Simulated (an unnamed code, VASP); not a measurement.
# Re in VASP and in the unnamed code

```
Re
1.0
     2.51411    0.00000    0.00000
     0.00000    2.51411    0.00000
     0.00000    0.00000    2.51411
Re
1
Direct
  0.00000 0.00000 0.00000
```

Alike in both runs: task relaxation of cell and atoms; functional LDA; k mesh 12 × 12 × 12; occupations fermi-dirac, width 0.1 eV; no spin polarisation.

|  | VASP | unnamed code |
| --- | --- | --- |
| version | VASP 6.6.1 | unnamed code |
| potentials or method | VASP PAW LDA potentials, release 64 (Re), cutoff 600 eV | plane waves (420 eV) with PAW, scalar-relativistic |
| valence electrons in the cell | 7 | 15 |

```csv
,VASP,unnamed code,unnamed code less VASP
relaxed volume (Å³/atom),16.38,16.38,-0.004
relaxed cell length with the largest relative difference (Å),2.540,2.539,-0.0002
```

LDA's correlation is that of Perdew and Zunger in VASP and of Perdew and Wang (1992) in the unnamed code. VASP's potentials hold 7 valence electrons a cell and the unnamed code's 15, so a difference there can come from the potentials and not from the codes.

Spin-orbit coupling is off throughout.

Run times:

- unnamed code: 2.7 s of wall time on 2 threads of an Arm Neoverse V1.

Each run was timed once on a shared host, so it is rough. The unnamed code's time covers its whole relaxation, of 5 steps. The unnamed code was a development build. These times show the scale of the cost.
